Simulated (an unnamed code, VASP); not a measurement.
Zn27Se26S in VASP and in the unnamed code

```
Zn S Se
1.0
     0.00000    8.50140    8.50140
     8.50140    0.00000    8.50140
     8.50140    8.50140    0.00000
Zn S Se
27 1 26
Cartesian
  0.0500 0.0515 0.0454
  2.7847 2.7888 0.0482
  5.6680 5.6698 0.0006
  2.7823 0.0498 2.7808
  5.6630 2.8350 2.8339
  8.4993 5.6723 2.8325
  5.6664 0.0032 5.6655
  8.4999 2.8361 5.6694
  11.3329 5.6694 5.6655
  0.0480 2.7847 2.7816
  2.8337 5.6650 2.8342
  5.6711 8.5013 2.8326
  2.8339 2.8355 5.6613
  5.6669 5.6689 5.6659
  8.5000 8.5019 5.6622
  5.6704 2.8362 8.4988
  8.4995 5.6656 8.4988
  11.3332 8.5040 8.5014
  0.0013 5.6686 5.6658
  2.8350 8.5025 5.6699
  5.6673 11.3348 5.6662
  2.8345 5.6718 8.4987
  5.6632 8.5025 8.4985
  8.5024 11.3348 8.5013
  5.6669 5.6690 11.3322
  8.5025 8.5038 11.3320
  11.3332 11.3347 11.3323
  1.4164 1.4190 1.4137
  4.2383 4.2402 1.4115
  7.0982 7.0998 1.4095
  4.2360 1.4121 4.2351
  7.0838 4.2518 4.2487
  9.9219 7.0986 4.2356
  7.0963 1.4137 7.0950
  9.9222 4.2399 7.0953
  12.7508 7.0865 7.0838
  1.4106 4.2382 4.2356
  4.2502 7.0862 4.2489
  7.0966 9.9242 4.2361
  4.2497 4.2513 7.0822
  7.0837 7.0862 7.0828
  9.9178 9.9194 7.0816
  7.0963 4.2393 9.9211
  9.9178 7.0842 9.9168
  12.7528 9.9194 9.9167
  1.4125 7.0982 7.0950
  4.2371 9.9257 7.0963
  7.0849 12.7526 7.0840
  4.2373 7.0984 9.9208
  7.0827 9.9194 9.9168
  9.9178 12.7544 9.9167
  7.0848 7.0866 12.7498
  9.9178 9.9195 12.7519
  12.7507 12.7525 12.7497
```

Alike in both runs: functional PBE; k mesh 1 × 1 × 1; occupations gaussian, width 0.05 eV; collinear spin.

The unnamed code relaxed the structure, and its values are those at the end. VASP's run is a single point on that final structure, the one shown.

|  | VASP | unnamed code |
| --- | --- | --- |
| version | VASP 6.6.1 | unnamed code |
| potentials or method | VASP PAW PBE potentials, release 64 (Zn, S, Se) | scalar-relativistic, plane waves, PAW |
| plane-wave cutoff (eV) | 400 | 420 |
| valence electrons in the cell | 486 | 746 |

```tsv
	VASP	unnamed code	unnamed code less VASP
net moment per atom (μB)	0.00	0.00	0.000
```

With one functional, cell and mesh, what is left measures potentials, basis and numerics. VASP's potentials hold 486 valence electrons a cell and the unnamed code's 746, so a difference there can come from the potentials and not from the codes. The unnamed code's warnings: seeded moment not kept.

How long it took:

- unnamed code: 62 s of wall time on 8 threads of an Arm Neoverse V1, started by `dft run input.yaml --threads 8 --pin off --max-ram 16384MiB --backend cpu --events-out ev --progress --plain --runs-dir out`.

Each time is that of a single run on a host shared with other jobs, which can slow it. The unnamed code's time covers its whole relaxation, of 4 steps. The unnamed code was a development build.
